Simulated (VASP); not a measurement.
Here is a VASP 6.6.1 calculation.

POSCAR

```
PbCSeS4
1.0
   -0.0021670000     -0.0021900000      4.5867850000
    6.0926920000     -6.2248970000      2.2934230000
    5.7092790000      5.8393190000     -2.2991680000
Pb S C Se
1 4 1 1
Direct
    0.9783060000      0.9817620000      0.0064220000
    0.4213760000      0.0173820000      0.2612930000
    0.5536080000      0.2680660000      0.9862150000
    0.1333410000      0.9725990000      0.7099790000
    0.8610140000      0.7276590000      0.0084580000
    0.7508510000      0.4955350000      0.4912260000
    0.1030650000      0.4538200000      0.2664700000
```

The input INCAR.step1:

```
SYSTEM = PbCSeS4
ALGO = Normal
EDIFF = 1E-6
ENCUT = 520
GGA = PE
ISIF = 2
ISMEAR = -1
ISPIN = 2
LASPH = .True.
LCHARG = .True.
LREAL = .False.
LWAVE = .False.
MAGMOM = 0 0 0 0 0 0 0
NBANDS = 37
NELECT = 49.0
NELM = 150
PREC = Accurate
SIGMA = 0.1
```

The input KPOINTS.step1:

```
Automatic mesh
0
Gamma
  4 2 3
  0.5 0 0
```

INCAR.step2

```
SYSTEM = PbCSeS4
ALGO = Normal
EDIFF = 1E-6
ENCUT = 520
GGA = PE
ICHARG = 11
ISIF = 2
ISMEAR = 0
ISPIN = 2
LASPH = .True.
LCHARG = .False.
LORBIT = 10
LREAL = .False.
LWAVE = .False.
MAGMOM = 0 0 0 0 0 0 0
NBANDS = 37
NEDOS = 1001
NELECT = 49.0
NELM = 150
PREC = Accurate
SIGMA = 0.1
```

KPOINTS.step2

```
k-points
0
Gamma
  6 3 5
  0 0 0
```

Potentials or basis: VASP PAW PBE potentials, release 64 (Pb_d, S, C, Se).

Command:

```console
$ cat potpaw_PBE.64/Pb_d/POTCAR potpaw_PBE.64/S/POTCAR potpaw_PBE.64/C/POTCAR potpaw_PBE.64/Se/POTCAR > POTCAR
$ cp INCAR.step1 INCAR
$ cp KPOINTS.step1 KPOINTS
$ mpirun -np 1 vasp_std > vasp.out
$ cp INCAR.step2 INCAR
$ cp KPOINTS.step2 KPOINTS
$ mpirun -np 1 vasp_std > vasp.out
```

(1) What does it give for the net moment?

Results:

(1) 0.00 μB per cell.

Caveat: the k points lie up to 0.37 Å⁻¹ apart; no moment was typed at the start, so none could form.

Timing: the VASP run behind this (7 atoms in its input) took 19 min of wall time on one MPI rank of Intel Xeon Platinum 8259CL (Skylake/Cascade Lake). The host was shared with other jobs.
